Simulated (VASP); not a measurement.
# SrNi3 (Pm-3m) in VASP: notebook, part 2 of 3

VASP 6.6.1. The steps go on from the part before.

## 3. Single point, PBE, collinear spin, ferromagnetic start (15.06 Å³/atom)

This run uses another cell than the first one, of 15.06 Å³/atom.

The input, INCAR:

```
ALGO = Normal
EDIFF = 1E-6
ENCUT = 520
GGA = PE
ISIF = 2
ISMEAR = 0
ISPIN = 2
LASPH = True
LCHARG = False
LMAXMIX = 4
LORBIT = 11
LREAL = False
LWAVE = False
MAGMOM = 0 0.44 0.44 0.44
NBANDS = 32
NELM = 150
PREC = Accurate
SIGMA = 0.05
```

The input, KPOINTS:

```
k-points
0
Gamma
  8 8 8
```

The input, POSCAR:

```
SrNi3
1.0
    3.9200260524      0.0000000000      0.0000000000
    0.0000000000      3.9200260524      0.0000000000
    0.0000000000      0.0000000000      3.9200260524
Sr Ni
1 3
Direct
    0.0000000000      0.0000000000      0.0000000000
    0.0000000000      0.5000000000      0.5000000000
    0.5000000000      0.5000000000      0.0000000000
    0.5000000000      0.0000000000      0.5000000000
```

Potentials or basis: VASP PAW PBE potentials, release 64 (Sr_sv, Ni).

Launch:

```
$ cat potpaw_PBE.64/Sr_sv/POTCAR potpaw_PBE.64/Ni/POTCAR > POTCAR
$ mpirun -np 1 vasp_std > vasp.out
```

OUTCAR:

```text
EDIFF = 1E-6
   ENCUT = 520
   GGA = PE
   ISIF = 2
   ISMEAR = 0
   ISPIN = 2
   LASPH = True
   LORBIT = 11
   LREAL = False
   NELM = 150
   PREC = Accurate

 ion  position               nearest neighbor table
   1  0.000  0.000  0.000-   2 2.77   3 2.77   4 2.77   2 2.77   4 2.77   2 2.77   3 2.77   2 2.77
                             3 2.77   4 2.77   4 2.77   3 2.77
   2  0.000  0.500  0.500-   1 2.77   3 2.77   4 2.77   1 2.77   3 2.77   1 2.77   4 2.77   1 2.77
                             3 2.77   4 2.77   3 2.77   4 2.77
   3  0.500  0.500  0.000-   1 2.77   2 2.77   4 2.77   2 2.77   4 2.77   1 2.77   4 2.77   4 2.77
                             1 2.77   2 2.77   2 2.77   1 2.77
   4  0.500  0.000  0.500-   1 2.77   2 2.77   3 2.77   1 2.77   3 2.77   2 2.77   3 2.77   3 2.77
                             1 2.77   2 2.77   1 2.77   2 2.77

  LATTYP: Found a simple cubic cell.
 ALAT       =     3.9200260524

  Lattice vectors:

 A1 = (   3.9200260524,   0.0000000000,   0.0000000000)
 A2 = (   0.0000000000,   3.9200260524,   0.0000000000)
 A3 = (   0.0000000000,   0.0000000000,   3.9200260524)

Analysis of symmetry for initial positions (statically):
=====================================================================
 Subroutine PRICEL returns:
 Original cell was already a primitive cell.

 Routine SETGRP: Setting up the symmetry group for a
 simple cubic supercell.

 Subroutine GETGRP returns: Found 48 space group operations
 (whereof 48 operations were pure point group operations)
 out of a pool of 48 trial point group operations.

The static configuration has the point symmetry O_h .

Analysis of symmetry for dynamics (positions and initial velocities):
=====================================================================
 Subroutine PRICEL returns:
 Original cell was already a primitive cell.

 Routine SETGRP: Setting up the symmetry group for a
 simple cubic supercell.

 Subroutine GETGRP returns: Found 48 space group operations
 (whereof 48 operations were pure point group operations)
 out of a pool of 48 trial point group operations.

The dynamic configuration has the point symmetry O_h .

Analysis of structural, dynamic, and magnetic symmetry:
=====================================================================
 Subroutine PRICEL returns:
 Original cell was already a primitive cell.

 Routine SETGRP: Setting up the symmetry group for a
 simple cubic supercell.

 Subroutine GETGRP returns: Found 48 space group operations
 (whereof 48 operations were pure point group operations)
 out of a pool of 48 trial point group operations.

The overall configuration has the point symmetry O_h .

 Subroutine INISYM returns: Found 48 space group operations
 (whereof 48 operations are pure point group operations),
 and found     1 'primitive' translations

----------------------------------------------------------------------------------------

                                     Primitive cell

  volume of cell :      60.2375

  direct lattice vectors                    reciprocal lattice vectors
     3.920026052  0.000000000  0.000000000     0.255100345  0.000000000  0.000000000
     0.000000000  3.920026052  0.000000000     0.000000000  0.255100345  0.000000000
     0.000000000  0.000000000  3.920026052     0.000000000  0.000000000  0.255100345
[... 88 lines left out ...]
   EDIFF  = 0.1E-05   stopping-criterion for ELM
   LREAL  =      F    real-space projection
   EDIFFG = 0.1E-04   stopping-criterion for IOM
   NSW    =      0    number of steps for IOM
   IBRION =     -1    ionic relax: 0-MD 1-quasi-New 2-CG
   NFREE  =      0    steps in history (QN), initial steepest desc. (CG)
   ISIF   =      2    stress and relaxation
   ISYM   =      2    0-nonsym 1-usesym 2-fastsym
   POTIM  = 0.5000    time-step for ionic-motion
   TEBEG  =    0.0;   TEEND  =   0.0 temperature during run
   PSTRESS=    0.0 pullay stress
   NELECT =      40.0000    total number of electrons
   NUPDOWN=      -1.0000    fix difference up-down
   EMIN   =  10.00;   EMAX   =-10.00  energy-range for DOS
   EFERMI =   0.00;   METHOD = LEGACY
   ISMEAR =     0;   SIGMA  =   0.05  broadening in eV -4-tet -1-fermi 0-gaus
   EFERMI_NEDOS =   21; number of points for ismear=-14 and -15
   IALGO  =     38    algorithm
   IMIX   =      4    mixing-type and parameters
     AMIX     =   0.40;   BMIX     =  1.00
     AMIX_MAG =   1.60;   BMIX_MAG =  1.00
  volume/ion in A,a.u.               =      15.06       101.63
  Fermi-wavevector in a.u.,A,eV,Ry     =   1.428255  2.699011 27.754708  2.039913
  Thomas-Fermi vector in A             =   2.548337
   LORBIT       =     11    0 simple, 1 ext, 2 COOP (PROOUT), +10 PAW based schemes
   GGA     = PE    functional components
   LHFCALC =     F    Hartree Fock is set to
   AEXX    =    0.0000 exact exchange contribution
   IVDW    =     0    specifies the selected vdW correction
   LEPSILON=     F    determine dielectric tensor
   LRPA    =     F    only Hartree local field effects (RPA)
 spin polarized calculation
 Gauss-broadening in eV      SIGMA  =   0.05
  energy-cutoff  :      520.00
  volume of cell :       60.24
 maximum number of plane-waves:      1647
 NGX is ok and might be reduce to    30

 number of electron      40.0000011 magnetization       1.0761251

 Free energy of the ion-electron system (eV)
  ---------------------------------------------------
  ext. energy  EPLUGINS =         0.00000000
  ---------------------------------------------------
  free energy    TOTEN  =       -16.21513813 eV

  energy without entropy =      -16.21010194  energy(sigma->0) =      -16.21262004

 E-fermi :   6.1789     XC(G=0): -11.7434

 val. band max:        6.1786722113   @ k =   0.1250   0.0000   0.0000
 cond. band min:       6.1837705219   @ k =   0.5000   0.3750   0.1250
 fundamental gap:      0.0050983106
 Fermi energy:         6.1788756578

 spin component 1

 k-point     1 :       0.0000    0.0000    0.0000
  band No.  band energies     occupation
      1     -27.3339      1.00000
      2      -9.5222      1.00000
      3      -9.5222      1.00000
      4      -9.5222      1.00000
      5      -0.0699      1.00000
      6       2.9732      1.00000
[... 829 lines left out ...]
     31      17.5115      0.00000
     32      19.8268      0.00000

 [... further k-points ...]

 spin component 2

 k-point     1 :       0.0000    0.0000    0.0000
  band No.  band energies     occupation
      1     -27.3506      1.00000
      2      -9.5438      1.00000
      3      -9.5438      1.00000
      4      -9.5438      1.00000
      5      -0.0808      1.00000
      6       3.1523      1.00000
[... 829 lines left out ...]
     31      17.5307      0.00000
     32      19.8688      0.00000

 [... further k-points ...]

------------------------ aborting loop because EDIFF is reached ----------------------------------------

  FORCE on cell =-STRESS in cart. coord.  units (eV):
  Direction    XX          YY          ZZ          XY          YZ          ZX
  --------------------------------------------------------------------------------------
  -------------------------------------------------------------------------------------
  Total        2.1263581      2.1263581      2.1263581      0.0000000      0.0000000      0.0000000
  in kB       56.5561883     56.5561883     56.5561883      0.0000000      0.0000000      0.0000000
  external PRESSURE =      56.5561883 kB  Pullay stress =       0.0000000 kB

 VOLUME and BASIS-vectors are now :
 -----------------------------------------------------------------------------
  energy-cutoff  :      520.00
  volume of cell :       60.24
      direct lattice vectors                 reciprocal lattice vectors
     3.920026052  0.000000000  0.000000000     0.255100345  0.000000000  0.000000000
     0.000000000  3.920026052  0.000000000     0.000000000  0.255100345  0.000000000
     0.000000000  0.000000000  3.920026052     0.000000000  0.000000000  0.255100345

 POSITION                                       TOTAL-FORCE (eV/Angst)
 -----------------------------------------------------------------------------------
      0.00000      0.00000      0.00000         0.000000      0.000000      0.000000
      0.00000      1.96001      1.96001         0.000000      0.000000      0.000000
      1.96001      1.96001      0.00000         0.000000      0.000000      0.000000
      1.96001      0.00000      1.96001         0.000000      0.000000      0.000000
 -----------------------------------------------------------------------------------
    total drift:                                0.000000      0.000000     -0.000000

  FREE ENERGIE OF THE ION-ELECTRON SYSTEM (eV)
  ---------------------------------------------------
  free  energy   TOTEN  =       -16.2151381324 eV

  energy  without entropy=      -16.2101019407  energy(sigma->0) =      -16.21262004

 total charge

# of ion       s       p       d       tot
------------------------------------------
    1        2.077   5.765   0.506   8.348
    2        0.464   0.274   8.401   9.139
    3        0.464   0.274   8.401   9.139
    4        0.464   0.274   8.401   9.139
--------------------------------------------------
tot          3.470   6.588  25.709  35.767

 magnetization (x)

# of ion       s       p       d       tot
------------------------------------------
    1        0.001  -0.008  -0.020  -0.026
    2       -0.005  -0.004   0.396   0.386
    3       -0.005  -0.004   0.396   0.386
    4       -0.005  -0.004   0.396   0.386
--------------------------------------------------
tot         -0.014  -0.021   1.167   1.132
```

OSZICAR:

```text
N       E                     dE             d eps       ncg     rms          rms(c)
DAV:   1     0.293546414094E+03    0.29355E+03   -0.18072E+04  4480   0.157E+03
DAV:   2     0.959559986441E+00   -0.29259E+03   -0.27635E+03  4544   0.335E+02
DAV:   3    -0.194915673455E+02   -0.20451E+02   -0.19576E+02  5352   0.102E+02
DAV:   4    -0.202392736370E+02   -0.74771E+00   -0.74421E+00  6336   0.155E+01
DAV:   5    -0.202515297350E+02   -0.12256E-01   -0.12253E-01  5672   0.191E+00    0.618E+01
DAV:   6    -0.289065483006E+02   -0.86550E+01   -0.75258E+01  5312   0.112E+02    0.350E+01
DAV:   7    -0.163936069159E+02    0.12513E+02   -0.57332E+01  5192   0.747E+01    0.164E+01
DAV:   8    -0.162010348834E+02    0.19257E+00   -0.12883E+00  5856   0.857E+00    0.931E+00
DAV:   9    -0.162401134263E+02   -0.39079E-01   -0.65833E-02  6568   0.216E+00    0.529E+00
DAV:  10    -0.162122388714E+02    0.27875E-01   -0.12235E-01  5184   0.413E+00    0.128E+00
DAV:  11    -0.162147888287E+02   -0.25500E-02   -0.69427E-03  5336   0.702E-01    0.846E-01
DAV:  12    -0.162150748955E+02   -0.28607E-03   -0.21761E-03  6424   0.522E-01    0.454E-01
DAV:  13    -0.162151296694E+02   -0.54774E-04   -0.31897E-04  5560   0.117E-01    0.190E-01
DAV:  14    -0.162151374648E+02   -0.77954E-05   -0.61968E-05  6088   0.898E-02    0.571E-02
DAV:  15    -0.162151381324E+02   -0.66767E-06   -0.70720E-06  5648   0.296E-02
   1 F= -.16215138E+02 E0= -.16212620E+02  d E =-.503619E-02  mag=     1.0788
```

Wall time 2.5 min (1 thread of Intel Xeon Platinum 8488C (Sapphire Rapids), shared host); peak memory 0.25 GiB.

Results:

* Free energy: -16.2151 eV
* Pressure: 5.7 GPa
* Net moment: 1.08 μB per cell
* Site moments: Sr -0.03; Ni +0.39 μB
* Valence electrons inside the program's atomic spheres: Sr 8.35; Ni 9.14

Levels at points of the mesh, in eV from the Fermi level:
Spin up:
| k point | band 18 | band 19 | band 20 | band 21 | band 22 | band 23 |
| --- | --- | --- | --- | --- | --- | --- |
| (0.00, 0.00, 0.00) | -0.28 | -0.28 | -0.28 | 3.34 | 3.34 | 3.62 |
| (0.50, 0.00, 0.00) | -0.87 | -0.87 | -0.50 | -0.28 | 2.78 | 2.78 |
| (0.50, 0.50, 0.00) | -0.93 | -0.88 | -0.81 | -0.24 | 1.40 | 1.40 |
| (0.50, 0.50, 0.50) | -0.37 | -0.37 | -0.13 | 1.86 | 1.86 | 1.86 |
Spin down:
| k point | band 16 | band 17 | band 18 | band 19 | band 20 | band 21 | band 22 | band 23 |
| --- | --- | --- | --- | --- | --- | --- | --- | --- |
| (0.00, 0.00, 0.00) | -0.28 | 0.05 | 0.32 | 0.32 | 0.32 | 3.51 | 3.51 | 3.60 |
| (0.50, 0.00, 0.00) | -0.65 | -0.59 | -0.52 | -0.52 | -0.20 | 0.32 | 2.86 | 2.86 |
| (0.50, 0.50, 0.00) | -0.77 | -0.68 | -0.68 | -0.54 | -0.31 | -0.23 | 1.69 | 1.69 |
| (0.50, 0.50, 0.50) | -0.71 | -0.15 | 0.15 | 0.15 | 0.15 | 2.20 | 2.20 | 2.20 |

Caveat: the cell stands under pressure.

## 4. Single point, PBE, collinear spin, ferromagnetic start (15.30 Å³/atom)

This run uses another cell than the first one, of 15.30 Å³/atom.

The input, INCAR:

```
SYSTEM = SrNi3
ALGO     = Normal         ! electronic algorithm
EDIFF    = 1E-6           ! SCF threshold, eV
ENCUT    = 520            ! plane-wave cutoff, eV
GGA      = PE             ! functional
ISIF     = 2              ! what is computed and relaxed
ISMEAR   = 0              ! smearing method
ISPIN    = 2              ! spin polarisation
LASPH    = .TRUE.         ! aspherical terms in the spheres
LCHARG   = .FALSE.        ! write CHGCAR
LMAXMIX  = 4              ! l up to which the mixer works
LORBIT   = 11             ! projections on sites
LREAL    = .FALSE.        ! projectors in reciprocal space
LWAVE    = .FALSE.        ! write WAVECAR
MAGMOM   = 0 0.44 0.44 0.44 ! initial moments
NBANDS   = 32             ! bands
NELM     = 150            ! most SCF steps
PREC     = Accurate       ! precision mode
SIGMA    = 0.05           ! smearing width, eV
```

The input, KPOINTS:

```
k-points
0
G
  8 8 8
  0 0 0
```

The input, POSCAR:

```
SrNi3
1.0
    3.9406581485      0.0000000000      0.0000000000
    0.0000000000      3.9406581485      0.0000000000
    0.0000000000      0.0000000000      3.9406581485
Sr Ni
1 3
Direct
    0.0000000000      0.0000000000      0.0000000000
    0.0000000000      0.5000000000      0.5000000000
    0.5000000000      0.5000000000      0.0000000000
    0.5000000000      0.0000000000      0.5000000000
```

Launch:

```
$ cat potpaw_PBE.64/Sr_sv/POTCAR potpaw_PBE.64/Ni/POTCAR > POTCAR
$ mpirun -np 1 vasp_std > vasp.out
```

Run time: 2.6 min. Hardware: 1 thread of Intel Xeon Platinum 8488C (Sapphire Rapids), shared host; peak memory 0.25 GiB.

It converged, with:

- Free energy: -16.2436 eV
- Pressure: 4.0 GPa
- Net moment: 1.08 μB per cell
- Site moments: Sr -0.03; Ni +0.39 μB
- Valence electrons inside the program's atomic spheres: Sr 8.33; Ni 9.12

Levels at points of the mesh, in eV from the Fermi level:
Spin up:
```csv
k point,band 16,band 17,band 18,band 19,band 20,band 21,band 22,band 23,band 24,band 25
"(0.00, 0.00, 0.00)",-0.55,-0.35,-0.29,-0.29,-0.29,3.30,3.30,3.57,3.57,3.57
"(0.50, 0.00, 0.00)",-0.90,-0.87,-0.86,-0.86,-0.50,-0.29,2.77,2.77,3.12,6.80
"(0.50, 0.50, 0.00)",-1.11,-0.92,-0.92,-0.87,-0.80,-0.23,1.34,1.34,4.03,4.03
"(0.50, 0.50, 0.50)",-0.94,-0.38,-0.38,-0.38,-0.10,1.82,1.82,1.82,2.71,2.71
```
Spin down:
```
           k point  band 16  band 17  band 18  band 19  band 20  band 21  band 22  band 23
(0.00, 0.00, 0.00)    -0.27     0.05     0.31     0.31     0.31     3.47     3.47     3.55
(0.50, 0.00, 0.00)    -0.64    -0.58    -0.51    -0.51    -0.20     0.31     2.84     2.84
(0.50, 0.50, 0.00)    -0.75    -0.67    -0.67    -0.53    -0.30    -0.21     1.64     1.64
(0.50, 0.50, 0.50)    -0.69    -0.13     0.14     0.14     0.14     2.16     2.16     2.16
```

Caveat: the cell stands under pressure.

(Continued in part 3 of 3.)
